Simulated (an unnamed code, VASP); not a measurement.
MgSe: VASP beside the unnamed code

```xyz
4
Lattice="1.8786 -6.5995 0.0000 1.8786 6.5995 0.0000 0.0000 0.0000 3.8468" Properties=species:S:1:pos:R:3 pbc="T T T"
Mg    1.8786   -2.1683    2.8851
Mg    1.8786    2.1683    0.9617
Se    1.8786   -4.8324    2.8851
Se    1.8786    4.8324    0.9617
```

Change from the starting cell: species swapped into the CePt type (Cmcm, No. 63).

Alike in both runs: functional PBE; k mesh 4 × 4 × 3; occupations gaussian, width 0.15 eV; no spin polarisation.

The unnamed code relaxed the structure, and its values are those at the end. VASP's run is a single point on that final structure, the one shown.

```csv
,VASP,unnamed code
version,VASP 6.6.1,unnamed code
potentials or method,"VASP PAW PBE potentials, release 64 (Mg, Se), cutoff 600 eV","scalar-relativistic, plane waves, PAW"
valence electrons in the cell,16,52
```

|  | VASP | unnamed code | unnamed code less VASP |
| --- | --- | --- | --- |
| gap on the k mesh at the Fermi level (eV) | 1.95 | 1.96 | +0.016 |
| least direct gap on the mesh (eV) | 2.15 | 2.16 | +0.015 |
| pressure (GPa) | 0.2 | 0.2 | +0.09 |
| rms of the force components (eV/Å) | 0.022 | 0.020 | -0.0025 |

With one functional, cell and mesh, what is left measures potentials, basis and numerics. VASP's potentials hold 16 valence electrons a cell and the unnamed code's 52, so a difference there can come from the potentials and not from the codes.

The k mesh is coarse, so the values compare programs but aren't converged.

Run times:

|  | VASP | unnamed code |
| --- | --- | --- |
| wall time | not given | 27 s |
| run on | 1 core | 1 thread |
| processor | Intel Xeon Platinum 8375C (Ice Lake) | Intel Xeon at 2.3 GHz |
| launch command | `mpirun -np 1 vasp_std > vasp.out` | `dft run input.yaml --threads 1 --pin off --max-ram 2304MiB --backend cpu --events-out ev --progress --plain --runs-dir out` |

Each run was timed once on a host shared with other jobs, which can slow it. The unnamed code's time covers its whole relaxation, of 8 steps. The unnamed code was a development build.
